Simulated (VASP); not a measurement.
Input of a VASP 6.6.1 run:

The input INCAR:

```
PREC = Accurate
ENCUT = 500
EDIFF = 1E-6
ISMEAR = 1
SIGMA = 0.01
LREAL = False
LASPH = True
NELM = 120
ALGO = Normal
ISIF = 2
LWAVE = False
LCHARG = False
GGA = CA
NBANDS = 28
GGA_COMPAT = False
```

File KPOINTS:

```
Automatic mesh
0
Gamma
  7 7 7
```

Contents of POSCAR:

```
CaAs2Pd2
1.0
    5.9526148690      0.0000002198      0.0000002558
    2.8322561084      5.2356421875      0.0000002558
   -4.3924356197     -2.6178212817      3.0474817215
Ca As Pd
1 2 2
Direct
    0.0000000000      0.0000000000      0.0000000000
    0.3797473200      0.3797473200      0.0000000000
    0.6202526800      0.6202526800      0.0000000000
    0.7500000000      0.2500000000      0.5000000000
    0.2500000000      0.7500000000      0.5000000000
```

Potentials or basis: VASP PAW LDA potentials, release 64 (Ca_sv, As, Pd).

Run with:

```console
$ cat potpaw_LDA.64/Ca_sv/POTCAR potpaw_LDA.64/As/POTCAR potpaw_LDA.64/Pd/POTCAR > POTCAR
$ mpirun -np 1 vasp_std > vasp.out
```

Q: Estimate the largest force.

A: 0.377 eV/Å.

Q: Estimate the pressure.

A: -5.3 GPa.

Stress tensor (GPa, compression positive):
```
-5.16  0.20  0.00
 0.20 -5.38  0.00
 0.00  0.00 -5.50
```

Caveat: the cell stands under tension.

The LDA single point behind this (5 atoms in its input) needed 2.7 min on one MPI rank of Intel Xeon (Emerald Rapids). The host was shared with other jobs.
